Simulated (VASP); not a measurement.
# Sn7S16 in VASP: single point with PBEsol

Aim: the single point of Sn7S16 with PBEsol.

Program: VASP 6.6.1. These are calculated values, not measurements. Logs are shortened: lines on timing, memory, paths and dates and some standing lists are left out, and cuts for length are marked.

### Step 1. The cell of the first run

The cell holds a slab with vacuum, 23 atoms: a = 3.651 Å, b = 12.656 Å, c = 25.943 Å, α = 90.00°, β = 90.00°, γ = 98.29°.

### Step 2. Single point, PBEsol

File INCAR:

```
SYSTEM = Sn7S16
PREC     = Accurate       ! precision mode
ENCUT    = 400            ! plane-wave cutoff, eV
EDIFF    = 1E-6           ! SCF threshold, eV
ISMEAR   = 0              ! smearing method
SIGMA    = 0.05           ! smearing width, eV
LREAL    = .FALSE.        ! projectors in reciprocal space
LASPH    = .TRUE.         ! aspherical terms in the spheres
NELM     = 120            ! most SCF steps
ALGO     = Normal         ! electronic algorithm
ISIF     = 2              ! what is computed and relaxed
LWAVE    = .FALSE.        ! write WAVECAR
LCHARG   = .FALSE.        ! write CHGCAR
LDIPOL   = .TRUE.       
IDIPOL   = 3            
DIPOL    = 0.5 0.5 0.500
GGA      = PS             ! functional
NBANDS   = 114            ! bands
ISYM     = 0            
GGA_COMPAT= .FALSE.      
NELMDL   = -8           
KPAR     = 4
```

File KPOINTS:

```
Automatic mesh
0
G
  7 3 1
  0 0 0
```

File POSCAR:

```
Sn7S16
1.0
    3.6513143003      0.0000000000      0.0000000000
   -1.8256571502     12.5236202433      0.0000000000
    0.0000000000      0.0000000000     25.9431561592
S Sn
16 7
Direct
    0.7969043765      0.0298929384      0.3000394608
    0.2107876029      0.4230890731      0.2825620618
    0.3303869782      0.6609916005      0.3478975043
    0.9683717842      0.9205018436      0.3527666136
    0.0734478909      0.1910550971      0.4053340809
    0.7265450063      0.4549443304      0.4186882882
    0.8646597941      0.7294920454      0.4654499196
    0.4928555935      0.9902078886      0.4775812924
    0.6346636777      0.2648260030      0.5224036450
    0.2628487220      0.5255335231      0.5345541110
    0.4009569240      0.8000710383      0.5813348187
    0.0540559643      0.0639355399      0.5946770495
    0.1591371496      0.3345102021      0.6472160181
    0.7971098970      0.5940075048      0.6520990373
    0.9167145648      0.8319318262      0.7174413427
    0.3306048590      0.2251146831      0.6999413670
    0.7576398807      0.5164762511      0.3268767723
    0.4982287717      0.0550149965      0.3834733421
    0.2970082989      0.5947781345      0.4408278968
    0.0637558495      0.1275069913      0.5000067778
    0.8304993287      0.6602463170      0.5591769489
    0.6292883640      0.1999960750      0.6165089560
    0.3698453368      0.7385093273      0.6731426952
```

Potentials or basis: VASP PAW PBE potentials, release 64 (S, Sn_d).

Command:

```sh
$ cat potpaw_PBE.64/S/POTCAR potpaw_PBE.64/Sn_d/POTCAR > POTCAR
$ mpirun -np 4 vasp_std > vasp.out
```

OUTCAR:

```text
SYSTEM = Sn7S16
   PREC = Accurate
   ENCUT = 400
   EDIFF = 1E-6
   ISMEAR = 0
   LREAL = .FALSE.
   LASPH = .TRUE.
   NELM = 120
   ISIF = 2
   GGA = PS
   ISYM = 0
   NELMDL = -8

 ion  position               nearest neighbor table
   1  0.797  0.030  0.300-   4 2.10  18 2.46
   2  0.211  0.423  0.283-  17 2.45  17 2.45
   3  0.330  0.661  0.348-  19 2.55  17 2.63  17 2.63
   4  0.968  0.921  0.353-   1 2.10  18 2.52  18 2.71
   5  0.073  0.191  0.405-  18 2.54  18 2.58  20 2.58
   6  0.727  0.455  0.419-  17 2.50  19 2.59  19 2.60
   7  0.865  0.729  0.465-  19 2.57  19 2.57  21 2.58
   8  0.493  0.990  0.478-  20 2.57  18 2.57  20 2.58
   9  0.635  0.265  0.522-  20 2.57  22 2.57  20 2.58
  10  0.263  0.526  0.535-  21 2.57  21 2.57  19 2.58
  11  0.401  0.800  0.581-  23 2.50  21 2.59  21 2.60
  12  0.054  0.064  0.595-  22 2.54  22 2.58  20 2.58
  13  0.159  0.335  0.647-  16 2.10  22 2.52  22 2.71
  14  0.797  0.594  0.652-  21 2.55  23 2.63  23 2.63
  15  0.917  0.832  0.717-  23 2.45  23 2.45
  16  0.331  0.225  0.700-  13 2.10  22 2.46
  17  0.758  0.516  0.327-   2 2.45   2 2.45   6 2.50   3 2.63   3 2.63  19 3.61  19 3.61
  18  0.498  0.055  0.383-   1 2.46   4 2.52   5 2.54   8 2.57   5 2.58   4 2.71  20 3.59  20 3.70

  19  0.297  0.595  0.441-   3 2.55   7 2.57   7 2.57  10 2.58   6 2.59   6 2.60  17 3.61  17 3.61
                            21 3.66  21 3.67
  20  0.064  0.128  0.500-   8 2.57   9 2.57   9 2.58   8 2.58   5 2.58  12 2.58  22 3.59  18 3.59
                            22 3.70  18 3.70
  21  0.830  0.660  0.559-  14 2.55  10 2.57  10 2.57   7 2.58  11 2.59  11 2.60  23 3.61  23 3.61
                            19 3.66  19 3.67
  22  0.629  0.200  0.617-  16 2.46  13 2.52  12 2.54   9 2.57  12 2.58  13 2.71  20 3.59  20 3.70

  23  0.370  0.739  0.673-  15 2.45  15 2.45  11 2.50  14 2.63  14 2.63  21 3.61  21 3.61

IMPORTANT INFORMATION: All symmetrisations will be switched off!
NOSYMM: (Re-)initialisation of all symmetry stuff for point group C_1.

----------------------------------------------------------------------------------------

                                     Primitive cell

  volume of cell :    1186.3202

  direct lattice vectors                    reciprocal lattice vectors
     3.651314300  0.000000000  0.000000000     0.273873986  0.039924558  0.000000000
    -1.825657150 12.523620243  0.000000000     0.000000000  0.079849116  0.000000000
     0.000000000  0.000000000 25.943156159     0.000000000  0.000000000  0.038545811

  length of vectors
     3.651314300 12.655990203 25.943156159     0.276768731  0.079849116  0.038545811

  position of ions in fractional coordinates (direct lattice)
     0.796904377  0.029892938  0.300039461
     0.210787603  0.423089073  0.282562062
     0.330386978  0.660991600  0.347897504
[... 142 lines left out ...]
   EFERMI_NEDOS =   21; number of points for ismear=-14 and -15
   IALGO  =     38    algorithm
   IMIX   =      4    mixing-type and parameters
     AMIX     =   0.40;   BMIX     =  1.00
     AMIX_MAG =   1.60;   BMIX_MAG =  1.00
  volume/ion in A,a.u.               =      51.58       348.07
  Fermi-wavevector in a.u.,A,eV,Ry     =   0.895244  1.691766 10.904551  0.801462
  Thomas-Fermi vector in A             =   2.017551
   LORBIT       =      0    0 simple, 1 ext, 2 COOP (PROOUT), +10 PAW based schemes
   GGA     = PS    functional components
   LHFCALC =     F    Hartree Fock is set to
   AEXX    =    0.0000 exact exchange contribution
   IVDW    =     0    specifies the selected vdW correction
   LEPSILON=     F    determine dielectric tensor
   LRPA    =     F    only Hartree local field effects (RPA)
 non-spin polarized calculation
 Gauss-broadening in eV      SIGMA  =   0.05
  energy-cutoff  :      400.00
  volume of cell :     1186.32
 maximum number of plane-waves:     21633
   NGX = 11   NGY = 41   NGZ = 85

 number of electron     193.9999993 magnetization

 dipolmoment           0.000000      0.000000     -0.000103 electrons x Angstroem

 Free energy of the ion-electron system (eV)
  ---------------------------------------------------
  ext. energy  EPLUGINS =         0.00000000
  ---------------------------------------------------
  free energy    TOTEN  =      -105.79191810 eV

  energy without entropy =     -105.79191810  energy(sigma->0) =     -105.79191810

 E-fermi :  -1.0192     XC(G=0):  -4.8105

 val. band max:       -1.2836737792   @ k =  -0.1429   0.3333   0.0000
 cond. band min:      -0.2847156886   @ k =   0.0000   0.3333   0.0000
 fundamental gap:      0.9989580906
 Fermi energy:        -1.0192019332

 k-point     1 :       0.0000    0.0000    0.0000
  band No.  band energies     occupation
      1     -22.8026      2.00000
      2     -22.7645      2.00000
      3     -22.7324      2.00000
      4     -22.7162      2.00000
      5     -22.7086      2.00000
      6     -22.6953      2.00000
[... 1221 lines left out ...]
    108       2.7727      0.00000
    109       2.8110      0.00000
 [bands above 109 left out]

------------------------ aborting loop because EDIFF is reached ----------------------------------------

 vacuum level on the upper side and lower side of the slab       (xc-potential included)        -0.094        -0.093

  FORCE on cell =-STRESS in cart. coord.  units (eV):
  Direction    XX          YY          ZZ          XY          YZ          ZX
  --------------------------------------------------------------------------------------
  -------------------------------------------------------------------------------------
  Total       -1.5864744     -0.3657131     -0.4255985     -0.1689798      0.1667797     -0.0841790
  in kB       -2.1426031     -0.4939115     -0.5747895     -0.2282146      0.2252433     -0.1136875
  external PRESSURE =      -1.0704347 kB  Pullay stress =       0.0000000 kB

 VOLUME and BASIS-vectors are now :
 -----------------------------------------------------------------------------
  energy-cutoff  :      400.00
  volume of cell :     1186.32
      direct lattice vectors                 reciprocal lattice vectors
     3.651314300  0.000000000  0.000000000     0.273873986  0.039924558  0.000000000
    -1.825657150 12.523620243  0.000000000     0.000000000  0.079849116  0.000000000
     0.000000000  0.000000000 25.943156159     0.000000000  0.000000000  0.038545811

 POSITION                                       TOTAL-FORCE (eV/Angst)
 -----------------------------------------------------------------------------------
      2.85517      0.37437      7.78397         0.029201     -0.048597      0.057663
     -0.00276      5.29861      7.33055         0.000529      0.009486      0.012638
     -0.00040      8.27801      9.02556         0.000002      0.006355     -0.001021
      1.85531     11.52802      9.15188        -0.029007      0.043638     -0.050617
     -0.08062      2.39270     10.51565         0.002647      0.000000     -0.003004
      1.82227      5.69755     10.86210        -0.000448      0.003220     -0.004720
[... 15 lines left out ...]
      1.93261      2.50467     15.99419         0.004288     -0.006773      0.004395
      0.00216      9.24881     17.46345         0.000632      0.023656      0.008601
 -----------------------------------------------------------------------------------
    total drift:                                0.000664     -0.000383     -0.000161

  FREE ENERGIE OF THE ION-ELECTRON SYSTEM (eV)
  ---------------------------------------------------
  free  energy   TOTEN  =      -105.7919180957 eV

  energy  without entropy=     -105.7919180957  energy(sigma->0) =     -105.79191810

 vacuum level on the upper side and lower side of the slab         4.748         4.748
```

stdout:

```text
POSCAR found type information on POSCAR S Sn
 POSCAR found :  2 types and      23 ions
 scaLAPACK will be used
 -----------------------------------------------------------------------------
|                                                                             |
|                                                                             |
|     You have a (more or less) 'large supercell' and for larger cells it     |
[... 33 lines left out ...]
 -----------------------------------------------------------------------------

 POSCAR, INCAR and KPOINTS ok, starting setup
 FFT: planning ... GRIDC
 FFT: planning ... GRID_SOFT
 FFT: planning ... GRID
 WAVECAR not read
 entering main loop
```

It took 21 min on 4 MPI ranks of Intel Xeon Platinum 8259CL at 2.50GHz (Skylake/Cascade Lake), shared host; peak memory 1.2 GiB.

What came out:

```
Free energy            : -105.7919 eV
Largest force          : 0.081 eV/Å
Band gap on the k mesh : 1.00 eV (least direct gap 1.02 eV)
```

Forces on the atoms (eV/Å):
```
S    0.029 -0.049  0.058
S    0.001  0.009  0.013
S    0.000  0.006 -0.001
S   -0.029  0.044 -0.051
S    0.003  0.000 -0.003
S    0.000  0.003 -0.005
S    0.000  0.003 -0.001
S    0.005 -0.002 -0.002
S   -0.005  0.001  0.005
S    0.000 -0.003  0.001
S    0.000 -0.003  0.004
S   -0.003  0.001  0.001
S    0.030 -0.044  0.051
S    0.000 -0.007  0.003
S   -0.001 -0.011 -0.012
S   -0.030  0.049 -0.057
Sn  -0.001 -0.023 -0.010
Sn  -0.004  0.008 -0.003
Sn  -0.001 -0.002  0.008
Sn   0.000 -0.001 -0.002
Sn   0.001  0.002 -0.008
Sn   0.004 -0.007  0.004
Sn   0.001  0.024  0.009
```

Caveat: the PAW data sets were made with another functional, which shifts forces and pressure a little; spin-orbit coupling is left out, which moves the levels of the heavy elements.
